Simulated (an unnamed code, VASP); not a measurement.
Al16Cu: VASP beside the unnamed code

```
Al Cu
1.0
     5.63146    0.00000    0.00000
     0.00000    7.96409    0.00000
     0.00000    0.00000   21.32889
Al Cu
16 1
Direct
  0.25000 0.25000 0.18754
  0.25000 0.75000 0.18754
  0.75000 0.25000 0.18754
  0.75000 0.75000 0.18754
  0.00000 0.00000 0.25355
  0.00000 0.50000 0.25355
  0.50000 0.00000 0.25355
  0.50000 0.50000 0.25355
  0.25000 0.25000 0.32256
  0.25000 0.75000 0.32256
  0.75000 0.25000 0.32256
  0.75000 0.75000 0.32256
  0.00000 0.00000 0.38581
  0.00000 0.50000 0.38581
  0.50000 0.00000 0.38581
  0.50000 0.50000 0.38581
  0.25000 0.00000 0.51709
```

Alike in both runs: task single point; functional PBE; dispersion D3(BJ); k mesh 5 × 4 × 1; occupations gaussian, width 0.1 eV; no spin polarisation.

```csv
,VASP,unnamed code
version,VASP 6.6.1,unnamed code
potentials or method,"VASP PAW PBE potentials, release 64 (Al, Cu)","scalar-relativistic, plane waves, PAW"
plane-wave cutoff (eV),520,420
valence electrons in the cell,59,67
```

The unnamed code gave:

- gap on the k mesh at the Fermi level (eV): none
- rms of the force components (eV/Å): 0.230

Question: What did VASP give for the same quantities?

Answer: gap on the k mesh at the Fermi level (eV): none; rms of the force components (eV/Å): 0.228.

Atom by atom the forces differ by 0.002 eV/Å (rms over components). A gap of «none» marks a metal or a gap that the smearing closes. VASP's potentials hold 59 valence electrons a cell and the unnamed code's 67, so a difference there can come from the potentials and not from the codes.

Run times:

|  | VASP | unnamed code |
| --- | --- | --- |
| wall time | not given | 47 s |
| run on | 1 core | 1 thread |
| processor | AMD EPYC 9R45 (Zen 5) | Arm Neoverse V2 |
| launch command | `mpirun -np 1 vasp_std > vasp.out` | `dft run input.yaml --threads 1 --pin off --max-ram 3072MiB --backend cpu --events-out ev --progress --plain --runs-dir out` |

Each time is that of a single run on a shared host, so it is rough. A time includes anything else that the run computed. The unnamed code was a development build.
